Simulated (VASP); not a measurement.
Input of a VASP 6.6.1 run:

The input INCAR:

```
SYSTEM = Os
  ALGO = Normal
  EDIFF = 1E-6
  ENCUT = 510
  GGA = PS
  GGA_COMPAT = .False.
  ISIF = 2
  ISMEAR = 1
  LASPH = .True.
  LCHARG = .False.
  LMAXMIX = 4
  LORBIT = 11
  LREAL = .False.
  LSORBIT = .True.
  LWAVE = .False.
  MAGMOM = 0 0 0 0 0 0
  NELM = 200
  PREC = Accurate
  SIGMA = 0.05
```

File KPOINTS:

```
Automatic mesh
0
Gamma
  22 22 12
  0 0 0
```

POSCAR

```
Os
1.0
    2.7341000000      0.0000000000      0.0000000000
   -1.3670500000      2.3678000565      0.0000000000
    0.0000000000      0.0000000000      4.2765030000
Os
2
Direct
    0.6666666700      0.3333333300      0.7500000000
    0.3333333300      0.6666666700      0.2685198000
```

Potentials or basis: VASP PAW PBE potentials, release 64 (Os).

Launch:

```console
$ cat potpaw_PBE.64/Os/POTCAR > POTCAR
$ mpirun -np 1 vasp_ncl > vasp.out
```

Task: Predict the net moment.

Result: 0.00 μB per cell.

Task: Estimate the pressure.

Result: 4.1 GPa.

Task: Predict the largest force.

Result: 1.517 eV/Å.

Stress tensor (GPa, compression positive):
```
1.62 0.00 0.00
0.00 1.62 0.00
0.00 0.00 9.16
```

Caveat: the cell differs from its parent crystal (last atom moved by 0.08 Å along z, cell strained by -1.0% along z); the stress differs along the axes, from 2 to 9 GPa; the PAW data sets were made with another functional, which shifts forces and pressure a little.

Cost: the PBEsol single point with spin-orbit coupling behind this (2 atoms in its input) took 4.5 min (wall time) on one MPI rank of Intel Xeon 6975P-C (Granite Rapids). The host was shared, so the time is rough.
